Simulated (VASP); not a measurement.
Set up this calculation in VASP 6.6.1, as the native input.

- Task: relaxation of cell and atoms
- Functional: PBE
- Potentials or basis: VASP PAW PBE potentials, release 64 (Si, P)
- Cutoff: 500 eV
- k mesh: 3 × 3 × 3
- Occupations: gaussian, width 0.2 eV
- Spin: no spin polarisation
- Dipole correction: no
- Further INCAR settings: ALGO = Normal; EDIFF = 1e-07; IBRION = 2; EDIFFG = -0.08; NSW = 36; ISIF = 3

The structure of Si7P lies in POSCAR:

```
Si7P
1.0
    5.5693179800      0.0000000000      0.0000000000
    0.0000000000      5.5693179800      0.0000000000
    0.0000000000      0.0000000000      5.0140011200
Si P
7 1
Direct
    0.8191668900      0.8191668900      0.5000000000
    0.1808331100      0.1808331100      0.5000000000
    0.8191668900      0.1808331100      0.5000000000
    0.1808331100      0.8191668900      0.5000000000
    0.0000000000      0.5000000000      0.9943621900
    0.5000000000      0.0000000000      0.0056378100
    0.5000000000      0.5000000000      0.5000000000
    0.0000000000      0.0000000000      0.0000000000
```

The cell was generated, and may not be a known phase.

These files were run (other wordings do the same):

INCAR

```
PREC = Accurate
ENCUT = 500
EDIFF = 1E-7
ISMEAR = 0
SIGMA = 0.2
LREAL = F
LASPH = T
NELM = 120
ALGO = Normal
ISIF = 3
LWAVE = F
LCHARG = F
GGA = PE
IBRION = 2
NSW = 36
EDIFFG = -0.08
GGA_COMPAT = F
NELMIN = 4
```

KPOINTS

```
regular mesh
0
Gamma
  3 3 3
```

Potentials or basis: VASP PAW PBE potentials, release 64 (Si, P).

Run with:

```bash
$ cat potpaw_PBE.64/Si/POTCAR potpaw_PBE.64/P/POTCAR > POTCAR
$ mpirun -np 1 vasp_std > vasp.out
```

Results of the run:

```
Relaxed volume                        : 17.71 Å³/atom
Relaxed cell                          : a = 5.614 Å, b = 5.614 Å, c = 4.494 Å, α = 90.00°, β = 90.00°, γ = 90.00°
Space group after relaxing (to 0.1 Å) : P4/mmm (No. 123)
Energy gained by relaxing             : 478.9 meV/atom
Ionic steps                           : 9
Pressure after relaxing               : 0.1 GPa
Largest force after relaxing          : 0.016 eV/Å
Band gap on the k mesh                : zero (an odd number of electrons rules out a gap without spin polarisation)
```

Caveat: the k points lie up to 0.47 Å⁻¹ apart in the final cell, too coarse for converged energies and pressures of a metal; an odd number of electrons without spin polarisation forces a metal; a magnetic or distorted state may lie lower.

It took 3 min on 1 thread of Intel Xeon 8481C, on a shared host, peak memory 0.25 GiB.
